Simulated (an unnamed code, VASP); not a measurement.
# HfB3N in VASP and in the unnamed code

```
CELL_PARAMETERS angstrom
3.14395 1.81516 1.46467
-3.14395 1.81516 1.46467
0.00000 -3.63032 1.46467
ATOMIC_POSITIONS crystal
Hf 0.00000 0.00000 0.00000
B 0.50000 0.74284 0.25716
B 0.25716 0.50000 0.74284
B 0.74284 0.25716 0.50000
N 0.50000 0.50000 0.50000
```

Change from the starting cell: species swapped into the NaNO3 type (R32, No. 155).

Alike in both runs: functional PBE; k mesh 12 × 12 × 12; occupations gaussian, width 0.1 eV; no spin polarisation.

The unnamed code relaxed the structure, and its values are those at the end. VASP's run is a single point on that final structure, the one shown.

|  | VASP | unnamed code |
| --- | --- | --- |
| version | VASP 6.6.1 | unnamed code |
| potentials or method | VASP PAW PBE potentials, release 64 (Hf_pv, B, N), cutoff 600 eV | scalar-relativistic, plane waves, PAW |
| valence electrons in the cell | 24 | 40 |

The unnamed code gave:

| Item | Value |
| --- | --- |
| gap on the k mesh at the Fermi level (eV) | none |
| pressure (GPa) | 0.0 |
| rms of the force components (eV/Å) | 0.004 |

Which values does VASP return?

gap on the k mesh at the Fermi level (eV): none; pressure (GPa): -0.8; rms of the force components (eV/Å): 0.011.

A gap of «none» marks a metal or a gap that the smearing closes. VASP's potentials hold 24 valence electrons a cell and the unnamed code's 40, so a difference there can come from the potentials and not from the codes.

Neither program's run includes spin-orbit coupling.

How long it took:

|  | VASP | unnamed code |
| --- | --- | --- |
| wall time | not given | 188 s |
| run on | 1 core | 1 thread |
| processor | Intel Xeon 8259CL | Arm Neoverse N1 |
| launch command | `mpirun -np 1 vasp_std > vasp.out` | `dft run input.yaml --threads 1 --pin off --max-ram 2560MiB --backend cpu --events-out ev --progress --plain --runs-dir out` |

Each run was timed once on a host shared with other jobs, which can slow it. The unnamed code's time covers its whole relaxation, of 4 steps. The unnamed code was a development build. These times show the scale of the cost.
